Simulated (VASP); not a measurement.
# Sn2O (Pn-3m) in VASP: a series of runs

Sn2O is run at these levels: PBEsol; tasks: single point, relaxation of cell and atoms.

All numbers are computed with VASP 6.6.1; they aren't measurements. Logs are shortened: lines on timing, memory, paths and dates and some standing lists are left out, and cuts for length are marked.

## 1. The cell of the first run

It takes space group Pn-3m (No. 224, cubic). Conventional cell: a = 5.113 Å, b = 5.113 Å, c = 5.113 Å, α = 90.00°, β = 90.00°, γ = 90.00°. Sn (site symmetry -3m) has 2 O at 2.21 Å within 2.9 Å. O (site symmetry -43m) has 4 Sn at 2.21 Å within 2.9 Å.

## 2. Single point, PBEsol

The input, INCAR:

```
PREC     = Accurate       # precision mode
ENCUT    = 520            # plane-wave cutoff, eV
EDIFF    = 1E-6           # SCF threshold, eV
ISMEAR   = 0              # smearing method
SIGMA    = 0.1            # smearing width, eV
LREAL    = F              # projectors in reciprocal space
LASPH    = T              # aspherical terms in the spheres
NELM     = 100            # most SCF steps
ALGO     = Normal         # electronic algorithm
ISIF     = 2              # what is computed and relaxed
LWAVE    = F              # write WAVECAR
LCHARG   = F              # write CHGCAR
GGA      = PS             # functional
NBANDS   = 43             # bands
```

The input, KPOINTS:

```
regular mesh
0
Gamma
  8 8 8
```

The input, POSCAR:

```
Sn2O
1.0
    5.1134199155      0.0000000000      0.0000000000
    0.0000000000      5.1134199155      0.0000000000
    0.0000000000      0.0000000000      5.1134199155
Sn O
4 2
Direct
    0.2500000000      0.2500000000      0.2500000000
    0.7500000000      0.7500000000      0.2500000000
    0.2500000000      0.7500000000      0.7500000000
    0.7500000000      0.2500000000      0.7500000000
    0.0000000000      0.0000000000      0.0000000000
    0.5000000000      0.5000000000      0.5000000000
```

Potentials or basis: VASP PAW PBE potentials, release 64 (Sn_d, O).

Run with:

```sh
$ cat potpaw_PBE.64/Sn_d/POTCAR potpaw_PBE.64/O/POTCAR > POTCAR
$ mpirun -np 1 vasp_std > vasp.out
```

OUTCAR:

```text
PREC = Accurate
   ENCUT = 520
   EDIFF = 1E-6
   ISMEAR = 0
   LREAL = F
   LASPH = T
   NELM = 100
   ISIF = 2
   GGA = PS

 ion  position               nearest neighbor table
   1  0.250  0.250  0.250-   5 2.21   6 2.21   4 3.62   2 3.62   3 3.62   3 3.62   4 3.62   2 3.62
                             3 3.62   3 3.62   2 3.62   4 3.62   4 3.62   2 3.62
   2  0.750  0.750  0.250-   5 2.21   6 2.21   4 3.62   1 3.62   3 3.62   3 3.62   4 3.62   1 3.62
                             4 3.62   4 3.62   1 3.62   3 3.62   3 3.62   1 3.62
   3  0.250  0.750  0.750-   5 2.21   6 2.21   4 3.62   1 3.62   2 3.62   1 3.62   2 3.62   1 3.62
                             4 3.62   1 3.62   2 3.62   4 3.62   2 3.62   4 3.62
   4  0.750  0.250  0.750-   5 2.21   6 2.21   3 3.62   1 3.62   2 3.62   1 3.62   2 3.62   2 3.62
                             3 3.62   2 3.62   1 3.62   3 3.62   1 3.62   3 3.62
   5  0.000  0.000  0.000-   1 2.21   2 2.21   3 2.21   4 2.21
   6  0.500  0.500  0.500-   1 2.21   2 2.21   3 2.21   4 2.21

  LATTYP: Found a simple cubic cell.
 ALAT       =     5.1134199155

  Lattice vectors:

 A1 = (   5.1134199155,   0.0000000000,   0.0000000000)
 A2 = (   0.0000000000,   5.1134199155,   0.0000000000)
 A3 = (   0.0000000000,   0.0000000000,   5.1134199155)

Analysis of symmetry for initial positions (statically):
=====================================================================
 Subroutine PRICEL returns:
 Original cell was already a primitive cell.

 Routine SETGRP: Setting up the symmetry group for a
 simple cubic supercell.

 Subroutine GETGRP returns: Found 48 space group operations
 (whereof 24 operations were pure point group operations)
 out of a pool of 48 trial point group operations.

The static configuration has the point symmetry T_d .
 The point group associated with its full space group is O_h .

Analysis of symmetry for dynamics (positions and initial velocities):
=====================================================================
 Subroutine PRICEL returns:
 Original cell was already a primitive cell.

 Routine SETGRP: Setting up the symmetry group for a
 simple cubic supercell.

 Subroutine GETGRP returns: Found 48 space group operations
 (whereof 24 operations were pure point group operations)
 out of a pool of 48 trial point group operations.

The dynamic configuration has the point symmetry T_d .
 The point group associated with its full space group is O_h .

 Subroutine INISYM returns: Found 48 space group operations
 (whereof 24 operations are pure point group operations),
 and found     1 'primitive' translations

----------------------------------------------------------------------------------------

                                     Primitive cell

  volume of cell :     133.7009

  direct lattice vectors                    reciprocal lattice vectors
     5.113419915  0.000000000  0.000000000     0.195563833  0.000000000  0.000000000
     0.000000000  5.113419915  0.000000000     0.000000000  0.195563833  0.000000000
     0.000000000  0.000000000  5.113419915     0.000000000  0.000000000  0.195563833

  length of vectors
     5.113419915  5.113419915  5.113419915     0.195563833  0.195563833  0.195563833

  position of ions in fractional coordinates (direct lattice)
     0.250000000  0.250000000  0.250000000
     0.750000000  0.750000000  0.250000000
     0.250000000  0.750000000  0.750000000
     0.750000000  0.250000000  0.750000000
     0.000000000  0.000000000  0.000000000
     0.500000000  0.500000000  0.500000000

  ion indices of the primitive-cell ions
   primitive index   ion index
                 1           1
                 2           2
                 3           3
                 4           4
                 5           5
                 6           6

----------------------------------------------------------------------------------------

 KPOINTS: regular mesh

Automatic generation of k-mesh.
 Grid dimensions read from file:
 generate k-points for:    8    8    8

 Generating k-lattice:

  Cartesian coordinates                     Fractional coordinates (reciprocal lattice)
     0.024445479  0.000000000  0.000000000     0.125000000  0.000000000  0.000000000
     0.000000000  0.024445479  0.000000000     0.000000000  0.125000000  0.000000000
     0.000000000  0.000000000  0.024445479     0.000000000  0.000000000  0.125000000

  Length of vectors
     0.024445479  0.024445479  0.024445479

  Shift w.r.t. Gamma in fractional coordinates (k-lattice)
     0.000000000  0.000000000  0.000000000

 Subroutine IBZKPT returns following result:
 ===========================================

 Found     35 irreducible k-points:

 Following reciprocal coordinates:
            Coordinates               Weight
  0.000000  0.000000  0.000000      1.000000
  0.125000  0.000000  0.000000      6.000000
  0.250000  0.000000  0.000000      6.000000
  0.375000  0.000000  0.000000      6.000000
  0.500000  0.000000  0.000000      3.000000
  0.125000  0.125000  0.000000     12.000000
[... 16 lines left out ...]
  0.375000  0.375000  0.125000     24.000000
  0.500000  0.375000  0.125000     24.000000
 [... further k-points ...]
   k-points           NKPTS =     35   k-points in BZ     NKDIM =     35   number of bands    NBANDS=     43
   number of dos      NEDOS =    301   number of ions     NIONS =      6
   total plane-waves  NPLWV =  64000
   dimension x,y,z NGX =    40 NGY =   40 NGZ =   40
   dimension x,y,z NGXF=    80 NGYF=   80 NGZF=   80
   ions per type =               4   2
   NGX,Y,Z   is equivalent  to a cutoff of  13.00, 13.00, 13.00 a.u.
   NGXF,Y,Z  is equivalent  to a cutoff of  26.01, 26.01, 26.01 a.u.
 SYSTEM =  unknown system
   PREC   = accura    normal or accurate (medium, high low for compatibility)
   ISTART =      0    job   : 0-new  1-cont  2-samecut
   ICHARG =      2    charge: 1-file 2-atom 10-const
   ISPIN  =      1    spin polarized calculation?
   LNONCOLLINEAR =      F non collinear calculations
   LSORBIT =      F    spin-orbit coupling
   LASPH  =      T    aspherical Exc in radial PAW
   ENCUT  =  520.0 eV  38.22 Ry    6.18 a.u.   9.51  9.51  9.51*2*pi/ulx,y,z
   NELM   =    100;   NELMIN=  2; NELMDL= -5     # of ELM steps
   EDIFF  = 0.1E-05   stopping-criterion for ELM
   LREAL  =      F    real-space projection
   EDIFFG = 0.1E-04   stopping-criterion for IOM
   NSW    =      0    number of steps for IOM
   IBRION =     -1    ionic relax: 0-MD 1-quasi-New 2-CG
   NFREE  =      0    steps in history (QN), initial steepest desc. (CG)
   ISIF   =      2    stress and relaxation
   ISYM   =      2    0-nonsym 1-usesym 2-fastsym
   POTIM  = 0.5000    time-step for ionic-motion
   TEBEG  =    0.0;   TEEND  =   0.0 temperature during run
   PSTRESS=    0.0 pullay stress
   NELECT =      68.0000    total number of electrons
   NUPDOWN=      -1.0000    fix difference up-down
   EMIN   =  10.00;   EMAX   =-10.00  energy-range for DOS
   EFERMI =   0.00;   METHOD = LEGACY
   ISMEAR =     0;   SIGMA  =   0.10  broadening in eV -4-tet -1-fermi 0-gaus
   EFERMI_NEDOS =   21; number of points for ismear=-14 and -15
   IALGO  =     38    algorithm
   IMIX   =      4    mixing-type and parameters
     AMIX     =   0.40;   BMIX     =  1.00
     AMIX_MAG =   1.60;   BMIX_MAG =  1.00
  volume/ion in A,a.u.               =      22.28       150.38
  Fermi-wavevector in a.u.,A,eV,Ry     =   1.306772  2.469440 23.234015  1.707652
  Thomas-Fermi vector in A             =   2.437551
   LORBIT       =      0    0 simple, 1 ext, 2 COOP (PROOUT), +10 PAW based schemes
   GGA     = PS    functional components
   LHFCALC =     F    Hartree Fock is set to
   AEXX    =    0.0000 exact exchange contribution
   IVDW    =     0    specifies the selected vdW correction
   LEPSILON=     F    determine dielectric tensor
   LRPA    =     F    only Hartree local field effects (RPA)
 non-spin polarized calculation
 Gauss-broadening in eV      SIGMA  =   0.10
  energy-cutoff  :      520.00
  volume of cell :      133.70
 maximum number of plane-waves:      3695
 NGX is ok and might be reduce to    40
   NGX = 19   NGY = 19   NGZ = 19

 number of electron      68.0000040 magnetization

 Free energy of the ion-electron system (eV)
  ---------------------------------------------------
  ext. energy  EPLUGINS =         0.00000000
  ---------------------------------------------------
  free energy    TOTEN  =       -30.38036707 eV

  energy without entropy =      -30.37159285  energy(sigma->0) =      -30.37597996

 E-fermi :   6.1105     XC(G=0): -10.1762

 val. band max:        6.0157410644   @ k =   0.3750   0.2500   0.0000
 cond. band min:       6.1180332154   @ k =   0.3750   0.3750   0.3750
 fundamental gap:      0.1022921510
 Fermi energy:         6.1104695383

 k-point     1 :       0.0000    0.0000    0.0000
  band No.  band energies     occupation
      1     -15.4311      2.00000
      2     -14.8407      2.00000
      3     -14.8407      2.00000
      4     -14.8102      2.00000
      5     -14.8102      2.00000
      6     -14.8102      2.00000
[... 35 lines left out ...]
     42      11.8820      0.00000
     43      11.9016      0.00000

 k-point     2 :       0.1250    0.0000    0.0000
  band No.  band energies     occupation
      1     -15.4102      2.00000
      2     -14.8382      2.00000
      3     -14.8359      2.00000
      4     -14.8246      2.00000
      5     -14.8064      2.00000
      6     -14.8064      2.00000
[... 35 lines left out ...]
     42      11.7928      0.00000
     43      12.0513      0.00000

 k-point     3 :       0.2500    0.0000    0.0000
  band No.  band energies     occupation
      1     -15.3494      2.00000
      2     -14.8875      2.00000
      3     -14.8310      2.00000
      4     -14.8221      2.00000
      5     -14.7976      2.00000
      6     -14.7967      2.00000
[... 919 lines left out ...]
      6     -14.7859      2.00000
[... 35 lines left out ...]
     42      12.1284      0.00000
     43      13.3966      0.00000

 k-point    24 :       0.5000    0.3750    0.1250
  band No.  band energies     occupation
      1     -15.2335      2.00000
      2     -15.0098      2.00000
      3     -14.8008      2.00000
      4     -14.8001      2.00000
      5     -14.7904      2.00000
      6     -14.7872      2.00000
[... 35 lines left out ...]
     42      12.0958      0.00000
     43      13.5984      0.00000

 [... further k-points ...]
[... 5 lines left out ...]
  --------------------------------------------------------------------------------------
  -------------------------------------------------------------------------------------
  Total        0.0636145      0.0636145      0.0636145      0.0000000     -0.0000000      0.0000000
  in kB        0.7623114      0.7623114      0.7623114      0.0000000     -0.0000000      0.0000000
  external PRESSURE =       0.7623114 kB  Pullay stress =       0.0000000 kB

 VOLUME and BASIS-vectors are now :
 -----------------------------------------------------------------------------
  energy-cutoff  :      520.00
  volume of cell :      133.70
      direct lattice vectors                 reciprocal lattice vectors
     5.113419915  0.000000000  0.000000000     0.195563833  0.000000000  0.000000000
     0.000000000  5.113419915  0.000000000     0.000000000  0.195563833  0.000000000
     0.000000000  0.000000000  5.113419915     0.000000000  0.000000000  0.195563833

 POSITION                                       TOTAL-FORCE (eV/Angst)
 -----------------------------------------------------------------------------------
      1.27835      1.27835      1.27835        -0.000000      0.000000      0.000000
      3.83506      3.83506      1.27835         0.000000     -0.000000     -0.000000
      1.27835      3.83506      3.83506         0.000000     -0.000000      0.000000
      3.83506      1.27835      3.83506        -0.000000      0.000000     -0.000000
      0.00000      0.00000      0.00000         0.000000     -0.000000     -0.000000
      2.55671      2.55671      2.55671         0.000000     -0.000000     -0.000000
 -----------------------------------------------------------------------------------
    total drift:                                0.000000      0.000000     -0.000000

  FREE ENERGIE OF THE ION-ELECTRON SYSTEM (eV)
  ---------------------------------------------------
  free  energy   TOTEN  =       -30.3803670693 eV

  energy  without entropy=      -30.3715928529  energy(sigma->0) =      -30.37597996
```

It took 6.5 min on 1 thread of AMD EPYC 7R13, shared host; peak memory 0.3 GiB.

What came out:

```yaml
Free_energy: -30.3804 eV
Pressure: 0.1 GPa
Band_gap_on_the_k_mesh: zero (band 34 reaches 6.26 eV, above the bottom of band 35 at 5.00 eV)
```

Levels at points of the mesh, in eV from the Fermi level:
| k point | band 30 | band 31 | band 32 | band 33 | band 34 | band 35 | band 36 | band 37 | band 38 | band 39 |
| --- | --- | --- | --- | --- | --- | --- | --- | --- | --- | --- |
| (0.00, 0.00, 0.00) | -2.52 | -2.52 | -0.13 | -0.13 | -0.13 | 2.16 | 2.16 | 2.16 | 2.95 | 5.44 |
| (0.50, 0.00, 0.00) | -2.88 | -0.97 | -0.97 | -0.70 | -0.70 | 1.45 | 1.45 | 1.76 | 1.76 | 4.65 |
| (0.50, 0.50, 0.00) | -3.73 | -1.03 | -1.03 | -0.40 | -0.40 | 1.82 | 1.82 | 1.92 | 1.92 | 4.69 |
| (0.50, 0.50, 0.50) | -1.22 | -1.22 | -1.22 | -1.11 | -1.11 | -1.11 | 1.38 | 4.84 | 4.84 | 5.01 |

Caveat: the PAW data sets were made with another functional, which shifts forces and pressure a little; spin-orbit coupling is left out, which moves the levels of the heavy elements.

## 3. Single point, PBEsol

The input, INCAR:

```
SYSTEM = Sn2O
PREC = Accurate ; ENCUT = 520
EDIFF = 1E-6 ; ISMEAR = -1
SIGMA = 0.15 ; LREAL = .FALSE.
LASPH = .TRUE. ; NELM = 100
ALGO = Normal ; ISIF = 2
LWAVE = .FALSE. ; LCHARG = .FALSE.
GGA = PS ; NBANDS = 43
```

The input, KPOINTS:

```
Automatic mesh
0
G
  8 8 8
  0 0 0
```

POSCAR is that of step 2.

Potentials or basis: VASP PAW PBE potentials, release 64 (Sn_d, O).

Run with:

```sh
$ cat potpaw_PBE.64/Sn_d/POTCAR potpaw_PBE.64/O/POTCAR > POTCAR
$ mpirun -np 1 vasp_std > vasp.out
```

Run time: 9.9 min. Hardware: 1 thread of AMD EPYC 7R13, shared host; peak memory 0.3 GiB.

The run converged. Its results:

```
Free energy            : -30.4436 eV
Pressure               : 0.1 GPa
Band gap on the k mesh : zero (band 34 reaches 6.26 eV, above the bottom of band 35 at 4.99 eV)
```

Levels at points of the mesh, in eV from the Fermi level:
| k point | band 30 | band 31 | band 32 | band 33 | band 34 | band 35 | band 36 | band 37 | band 38 | band 39 |
| --- | --- | --- | --- | --- | --- | --- | --- | --- | --- | --- |
| (0.00, 0.00, 0.00) | -2.57 | -2.57 | -0.19 | -0.19 | -0.19 | 2.11 | 2.11 | 2.11 | 2.90 | 5.39 |
| (0.50, 0.00, 0.00) | -2.94 | -1.02 | -1.02 | -0.76 | -0.76 | 1.41 | 1.41 | 1.71 | 1.71 | 4.60 |
| (0.50, 0.50, 0.00) | -3.78 | -1.09 | -1.09 | -0.45 | -0.45 | 1.77 | 1.77 | 1.87 | 1.87 | 4.64 |
| (0.50, 0.50, 0.50) | -1.27 | -1.27 | -1.27 | -1.17 | -1.17 | -1.17 | 1.33 | 4.79 | 4.79 | 4.96 |

Caveat: the PAW data sets were made with another functional, which shifts forces and pressure a little; spin-orbit coupling is left out, which moves the levels of the heavy elements.

## 4. Relaxation of cell and atoms, PBEsol

The input, INCAR:

```
SYSTEM = Sn2O
ALGO     = Normal         ! electronic algorithm
EDIFF    = 1E-7           ! SCF threshold, eV
EDIFFG   = -0.001         ! ionic threshold
ENCUT    = 600            ! plane-wave cutoff, eV
GGA      = PS             ! functional
IBRION   = 2              ! ionic algorithm
ISIF     = 3              ! what is computed and relaxed
ISMEAR   = -1             ! smearing method
LASPH    = .True.         ! aspherical terms in the spheres
LCHARG   = .False.        ! write CHGCAR
LREAL    = .False.        ! projectors in reciprocal space
LWAVE    = .False.        ! write WAVECAR
NELM     = 60             ! most SCF steps
NSW      = 80             ! ionic steps
PREC     = Accurate       ! precision mode
SIGMA    = 0.15           ! smearing width, eV
```

The input, KPOINTS:

```
k-points
0
Gamma
  8 8 8
  0 0 0
```

POSCAR is that of step 3.

Run with:

```sh
$ cat potpaw_PBE.64/Sn_d/POTCAR potpaw_PBE.64/O/POTCAR > POTCAR
$ mpirun -np 1 vasp_std > vasp.out
```

It took 21 min on 1 thread of AMD EPYC 7R13, shared host; peak memory 0.35 GiB.

It converged, with:

- Free energy: -30.4489 eV
- Relaxed volume: 22.32 Å³/atom
- Relaxed cell: a = 5.116 Å, b = 5.116 Å, c = 5.116 Å, α = 90.00°, β = 90.00°, γ = 90.00°
- Space group after relaxing (to 0.05 Å): Pn-3m (No. 224)
- Energy gained by relaxing: 0.0 meV/atom
- Ionic steps: 3
- Pressure after relaxing: 0.0 GPa
- Band gap on the k mesh: zero (band 34 reaches 6.25 eV, above the bottom of band 35 at 4.98 eV)

Final structure:
```
CELL_PARAMETERS angstrom
5.11584 0.00000 0.00000
0.00000 5.11584 0.00000
0.00000 0.00000 5.11584
ATOMIC_POSITIONS crystal
Sn 0.25000 0.25000 0.25000
Sn 0.75000 0.75000 0.25000
Sn 0.25000 0.75000 0.75000
Sn 0.75000 0.25000 0.75000
O 0.00000 0.00000 0.00000
O 0.50000 0.50000 0.50000
```

Levels at points of the mesh, in eV from the Fermi level:
```tsv
k point	band 32	band 33	band 34	band 35	band 36	band 37
(0.00, 0.00, 0.00)	-0.19	-0.19	-0.19	2.11	2.11	2.11
(0.50, 0.00, 0.00)	-1.01	-0.76	-0.76	1.40	1.40	1.71
(0.50, 0.50, 0.00)	-1.09	-0.45	-0.45	1.77	1.77	1.87
(0.50, 0.50, 0.50)	-1.26	-1.16	-1.16	-1.16	1.33	4.79
```

Caveat: the PAW data sets were made with another functional, which shifts forces and pressure a little; spin-orbit coupling is left out, which moves the levels of the heavy elements.

[end of part 1 of 2]
